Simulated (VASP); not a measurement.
Set up this calculation in VASP 6.6.1, as the native input.

| Item | Value |
| --- | --- |
| Task | single point |
| Functional | PBE |
| Potentials or basis | VASP PAW PBE potentials, release 64 (Pa, Sb) |
| Cutoff | 520 eV |
| k mesh | 3 × 3 × 3 |
| Occupations | gaussian, width 0.05 eV |
| Spin | collinear spin |
| Starting moments | [2.0, 0.0] μB |
| Hubbard terms | Pa f U = 3.0 eV |
| Dipole correction | no |
| Further INCAR settings | ALGO = Normal; EDIFF = 1e-07; NBANDS = 20 |

The structure of PaSb lies in POSCAR:

```
PaSb
1.0
    0.0000000000      3.6533854872      3.6533854872
    3.6533854872      0.0000000000      3.6533854872
    3.6533854872      3.6533854872      0.0000000000
Pa Sb
1 1
Direct
    0.0000000000      0.0000000000      0.0000000000
    0.2500000000      0.2500000000      0.2500000000
```

The input as run:

INCAR

```
SYSTEM = PaSb
PREC = Accurate
ENCUT = 520
EDIFF = 1E-7
ISMEAR = 0
SIGMA = 0.05
LREAL = .FALSE.
LASPH = .TRUE.
NELM = 150
ALGO = Normal
ISIF = 2
LWAVE = .FALSE.
LCHARG = .FALSE.
ISPIN = 2
MAGMOM = 2 0
LORBIT = 11
LMAXMIX = 6
LDAU = .TRUE.
LDAUTYPE = 2
LDAUL = 3 -1
LDAUU = 3 0
LDAUJ = 0 0
LDAUPRINT = 1
GGA = PE
NBANDS = 20
```

KPOINTS

```
Automatic mesh
0
G
  3 3 3
  0 0 0
```

Potentials or basis: VASP PAW PBE potentials, release 64 (Pa, Sb).

The run is started by

```bash
$ cat potpaw_PBE.64/Pa/POTCAR potpaw_PBE.64/Sb/POTCAR > POTCAR
$ mpirun -np 1 vasp_std > vasp.out
```

It gave:

* Pressure: -5.1 GPa
* Net moment: 1.33 μB per cell
* Site moments: Pa +1.16; Sb -0.04 μB
* Valence electrons inside the program's atomic spheres: Pa 10.22; Sb 2.51

Caveat: the k points lie up to 0.50 Å⁻¹ apart; the U is typed as a test and isn't derived for this compound.

Run time: 30 s on 1 thread of Intel(R) Xeon(R) Platinum 8488C (Sapphire Rapids) (shared host), peak memory 0.29 GiB.
